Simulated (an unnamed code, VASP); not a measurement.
## Al in VASP and in the unnamed code

```
CELL_PARAMETERS angstrom
2.82708 0.00000 0.00000
0.00000 10.40959 0.00000
0.00000 0.00000 31.52284
ATOMIC_POSITIONS crystal
Al 0.50000 0.84220 0.31723
Al 0.50000 0.11064 0.32865
Al 0.00000 0.61064 0.32865
Al 0.50000 0.37908 0.34008
Al 0.00000 0.95283 0.38577
Al 0.00000 0.22127 0.39719
Al 0.50000 0.72127 0.39719
Al 0.00000 0.48971 0.40862
Al 0.50000 0.06347 0.45431
Al 0.50000 0.33191 0.46573
Al 0.00000 0.83191 0.46573
Al 0.50000 0.60035 0.47715
Al 0.00000 0.17365 0.52365
Al 0.00000 0.44327 0.53493
Al 0.50000 0.94120 0.53467
Al 0.00000 0.71150 0.54649
Al 0.50000 0.28485 0.59318
Al 0.50000 0.55248 0.60521
Al 0.00000 0.05020 0.60390
Al 0.50000 0.82034 0.61614
Al 0.00000 0.39489 0.66407
Al 0.00000 0.66060 0.67539
Al 0.50000 0.16186 0.67308
Al 0.00000 0.93054 0.68495
```

Alike in both runs: task single point; functional PBEsol; k mesh 21 × 6 × 1; occupations gaussian, width 0.1 eV; no spin polarisation.

```csv
,VASP,unnamed code
version,VASP 6.6.1,unnamed code
potentials or method,"VASP PAW PBE potentials, release 64 (Al)","scalar-relativistic, plane waves, PAW"
plane-wave cutoff (eV),520,420
valence electrons in the cell,72,72
```

The unnamed code gave:

| Property | Result |
| --- | --- |
| gap on the k mesh at the Fermi level (eV) | none |
| rms of the force components (eV/Å) | 0.042 |

Q: Which values does VASP return?

A: gap on the k mesh at the Fermi level (eV): none; rms of the force components (eV/Å): 0.043.

VASP's potentials were made for PBE, not for PBEsol. Atom by atom the forces differ by 0.002 eV/Å (rms over components). A gap of «none» marks a metal or a gap that the smearing closes. The unnamed code's warnings: published levels not confirmed, xc potential rough in thin density.

Time and hardware:

|  | VASP | unnamed code |
| --- | --- | --- |
| wall time | not given | 138 s |
| run on | 1 core | 4 threads |
| processor | virtual AMD Turin | Arm Neoverse V1 |
| launch command | `mpirun -np 1 vasp_std > vasp.out` | `dft run input.yaml --threads 4 --pin off --max-ram 8847MiB --backend cpu --events-out ev --progress --plain --runs-dir out` |

Each run was timed once on a shared host, so it is rough. A time includes anything else that the run computed. The unnamed code was a development build. These times show the scale of the cost.
